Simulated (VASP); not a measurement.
**GaAs: single point with PBE**

**The experiment to reproduce.**

“Evidence of valence band perturbations in GaAsN/GaAs(001): A combined variable-angle spectroscopic ellipsometry and modulated photoreflectance investigation”, 2008, arxiv:0805.2212 reports, for a bulk crystal of GaAs at 300 K: band gap 1.412 ± 0.01 eV (direct).

GaAs:

```
Ga As
1.0
     0.00000    2.87194    2.87194
     2.87194    0.00000    2.87194
     2.87194    2.87194    0.00000
Ga As
1 1
Direct
  0.00000 0.00000 0.00000
  0.25000 0.25000 0.25000
```

```yaml
Program: VASP 6.6.1
Task: single point
Functional: PBE
Potentials_or_basis: VASP PAW PBE potentials, release 64 (Ga_d, As)
Cutoff: 500 eV
k_mesh: 6 × 6 × 6
Occupations: gaussian, width 0.01 eV
Spin: no spin polarisation
```

| Item | Value |
| --- | --- |
| Pressure | 0.1 GPa |
| Band gap on the k mesh | 0.17 eV, direct |

Levels at points of the mesh, in eV from the valence-band top:
| k point | band 6 | band 7 | band 8 | band 9 | band 10 | band 11 | band 12 | band 13 |
| --- | --- | --- | --- | --- | --- | --- | --- | --- |
| (0.00, 0.00, 0.00) | -12.40 | 0.00 | 0.00 | 0.00 | 0.17 | 3.71 | 3.71 | 3.71 |
| (0.50, 0.00, 0.00) | -10.77 | -6.39 | -1.07 | -1.07 | 0.87 | 4.61 | 4.61 | 7.70 |
| (0.50, 0.50, 0.00) | -10.09 | -6.61 | -2.52 | -2.52 | 1.55 | 1.67 | 9.79 | 9.79 |

It took 7.2 s on 1 thread of Intel(R) Xeon(R) 6975P-C (Granite Rapids), on a shared host, peak memory 0.16 GiB.

Against the measured gap of GaAs, 1.412 eV (direct; 300 K; “Evidence of valence band perturbations in GaAsN/GaAs(001): A combined variable-angle spectroscopic ellipsometry and modulated photoreflectance investigation”, 2008, arxiv:0805.2212), the calculated 0.17 eV is off by -1.25 eV. So large a miss can be the level of theory's own, or it may mean another phase, state or a wrong row. 3 values of this kind are on record (1.412 to 1.51 eV); this one was drawn at random among those near their median, those with a stated uncertainty first. Spin-orbit coupling on As, Ga is left out. The value is that of PBE, without temperature or zero-point motion. Semilocal functionals fall short of measured gaps as a rule.
